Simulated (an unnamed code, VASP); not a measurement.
Two plane-wave programs on KTaO3

File POSCAR:

```
KTaO3
1.0
    4.0699337251      0.0000000000      0.0000000000
    0.0000000000      4.0699337251      0.0000000000
    0.0000000000      0.0000000000      4.0699337251
K Ta O
1 1 3
Direct
    0.0000000000      0.0000000000      0.0000000000
    0.5000000000      0.5000000000      0.5000000000
    0.5000000000      0.5000000000      0.0000000000
    0.5000000000      0.0000000000      0.5000000000
    0.0000000000      0.5000000000      0.5000000000
```

Contents of INCAR.step1:

```
SYSTEM = KTaO3
PREC     = Accurate       ! precision mode
ENCUT    = 520            ! plane-wave cutoff, eV
EDIFF    = 1E-5           ! SCF threshold, eV
ISMEAR   = 0              ! smearing method
SIGMA    = 0.01           ! smearing width, eV
LREAL    = .False.        ! projectors in reciprocal space
LASPH    = .True.         ! aspherical terms in the spheres
NELM     = 60             ! most SCF steps
ALGO     = Normal         ! electronic algorithm
ISIF     = 2              ! what is computed and relaxed
LWAVE    = .True.         ! write WAVECAR
LCHARG   = .False.        ! write CHGCAR
GGA      = PE             ! functional
NBANDS   = 27             ! bands
LUSENCCL = .False.
```

File INCAR.step2:

```
SYSTEM = KTaO3
PREC     = Accurate       ! precision mode
ENCUT    = 520            ! plane-wave cutoff, eV
EDIFF    = 1E-7           ! SCF threshold, eV
ISMEAR   = 0              ! smearing method
SIGMA    = 0.01           ! smearing width, eV
LREAL    = .False.        ! projectors in reciprocal space
LASPH    = .True.         ! aspherical terms in the spheres
NELM     = 60             ! most SCF steps
ALGO     = Normal         ! electronic algorithm
ISIF     = 2              ! what is computed and relaxed
LWAVE    = .False.        ! write WAVECAR
LCHARG   = .False.        ! write CHGCAR
GGA      = PE             ! functional
LHFCALC  = .True.         ! exact exchange
HFSCREEN = 0.2079         ! screening, 1/A
PRECFOCK = Fast         
ISTART   = 1            
NBANDS   = 27             ! bands
LUSENCCL = .False.
```

KPOINTS

```
Automatic mesh
0
Gamma
  4 4 4
  0 0 0
```

Input for the unnamed code:

```yaml
crystal:
  lattice:
    - [4.0699337251, 0.0, 0.0]
    - [0.0, 4.0699337251, 0.0]
    - [0.0, 0.0, 4.0699337251]
  atoms:
    - { symbol: K, position: [0.0, 0.0, 0.0] }
    - { symbol: Ta, position: [0.5, 0.5, 0.5] }
    - { symbol: O, position: [0.5, 0.5, 0.0] }
    - { symbol: O, position: [0.5, 0.0, 0.5] }
    - { symbol: O, position: [0.0, 0.5, 0.5] }
kpoints:
  mp_grid: { grid: [4, 4, 4] }
  band_path:
    path: [[0.0, 0.0, 0.0], [0.0, 0.5, 0.0], [0.5, 0.5, 0.0], [0.5, 0.5, 0.5]]
    npoints: 1
hamiltonian:
  xc: hse06
scf:
  occupations: { method: fixed }
  n_extra_bands: 5
output:
  forces: true
  stress: true
  eigenvalues: true
```

Change from the starting cell: hydrostatic strain +2.0%.

Alike in both runs: task single point; functional HSE06; k mesh 4 × 4 × 4; no spin polarisation.

|  | VASP | unnamed code |
| --- | --- | --- |
| version | VASP 6.6.1 | unnamed code |
| potentials or method | VASP PAW PBE potentials, release 64 (K_sv, Ta_pv, O) | plane waves, PAW |
| plane-wave cutoff (eV) | 520 | 420 |
| occupations | gaussian, width 0.01 eV | fixed |
| valence electrons in the cell | 38 | 40 |

VASP gave:

* gap on the k mesh at the Fermi level (eV): 3.31
* pressure (GPa): -11.3

Which values does the unnamed code return?

gap on the k mesh at the Fermi level (eV): 3.39; pressure (GPa): -11.5.

VASP's potentials hold 38 valence electrons a cell and the unnamed code's 40, so a difference there can come from the potentials and not from the codes. The unnamed code's warnings: stress exchange threshold loose, stress scf threshold loose.

Neither program's run includes spin-orbit coupling.

Time and hardware:

|  | unnamed code | VASP |
| --- | --- | --- |
| wall time | 15 s | not given |
| run on | 2 threads | 1 MPI rank |
| processor | AMD EPYC 7R13 (Zen 3) | AMD EPYC 7R13 (Zen 3) |
| GPUs | 1 NVIDIA H100 GPU | 1 NVIDIA H100 GPU |
| launch command | not recorded | `mpirun -np 1 vasp_std > vasp.out` |

Each run was timed once on a shared host, so it is rough. A time includes anything else that the run computed. The unnamed code was a development build. These times show the scale of the cost.
